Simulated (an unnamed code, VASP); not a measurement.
# Hf3N2: VASP beside the unnamed code

```
Hf N
1.0
     1.59667    0.82020    8.13314
    -1.59667    0.82020    8.13314
     0.00000   -1.95430    8.17068
Hf N
3 2
Direct
  0.78188 0.78188 0.77001
  0.21812 0.21812 0.22999
  0.00000 0.00000 0.00000
  0.60963 0.60963 0.61708
  0.39037 0.39037 0.38292
```

Change from the starting cell: strain along c alone, the other axes held, atoms relaxed: +6.0 %.

Alike in both runs: functional PBEsol; k mesh 12 × 12 × 12; occupations gaussian, width 0.1 eV; no spin polarisation.

The unnamed code relaxed the structure, and its values are those at the end. VASP's run is a single point on that final structure, the one shown.

```csv
,VASP,unnamed code
version,VASP 6.6.1,unnamed code
potentials or method,"VASP PAW PBE potentials, release 64 (Hf_pv, N)","scalar-relativistic, plane waves, PAW"
plane-wave cutoff (eV),520,420
valence electrons in the cell,40,88
```

|  | VASP | unnamed code | unnamed code less VASP |
| --- | --- | --- | --- |
| gap on the k mesh at the Fermi level (eV) | none | none | - |
| pressure (GPa) | -12.4 | -11.0 | +1.39 |
| rms of the force components (eV/Å) | 0.029 | 0.003 | -0.0262 |

VASP's potentials were made for PBE, not for PBEsol. A gap of «none» marks a metal or a gap that the smearing closes. VASP's potentials hold 40 valence electrons a cell and the unnamed code's 88, so a difference there can come from the potentials and not from the codes. The unnamed code's warnings: stress scf threshold loose.

Neither program's run includes spin-orbit coupling.

Time and hardware:

- unnamed code: 220 s of wall time on 1 thread of an Intel Xeon 6975P-C (Granite Rapids), started by `dft run input.yaml --threads 1 --pin off --max-ram 2560MiB --backend cpu --events-out ev --progress --plain --runs-dir out`.

Each run was timed once on a host shared with other jobs, which can slow it. The unnamed code's time covers its whole relaxation, of 4 steps. The unnamed code was a development build.
